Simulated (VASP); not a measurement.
Cu3Pd, 4 atoms in the cell. The typed cell holds 4 atoms: a = 3.697 Å, b = 3.697 Å, c = 3.659 Å, α = 90.00°, β = 90.00°, γ = 90.00°. 

* Program: VASP 6.6.1
* Task: single point
* Functional: LDA
* Potentials or basis: VASP PAW LDA potentials, release 64 (Cu, Pd)
* Cutoff: 520 eV
* k mesh: 5 × 5 × 5
* Occupations: fermi-dirac, width 0.08 eV
* Spin: no spin polarisation
* Dipole correction: no
* Further INCAR settings: ALGO = Normal; EDIFF = 1e-06; NBANDS = 30

Potentials or basis: VASP PAW LDA potentials, release 64 (Cu, Pd).

The run is started by

```bash
$ cat potpaw_LDA.64/Cu/POTCAR potpaw_LDA.64/Pd/POTCAR > POTCAR
$ mpirun -np 1 vasp_std > vasp.out
```

Hardware: 1 thread of Intel(R) Xeon(R) Platinum 8488C (Sapphire Rapids), on a shared host.

Q: How long does it take, and how much memory?

A: It took 100 s on 1 thread of Intel(R) Xeon(R) Platinum 8488C (Sapphire Rapids), on a shared host, peak memory 0.2 GiB. Counts: scf iterations 15, k points 63.
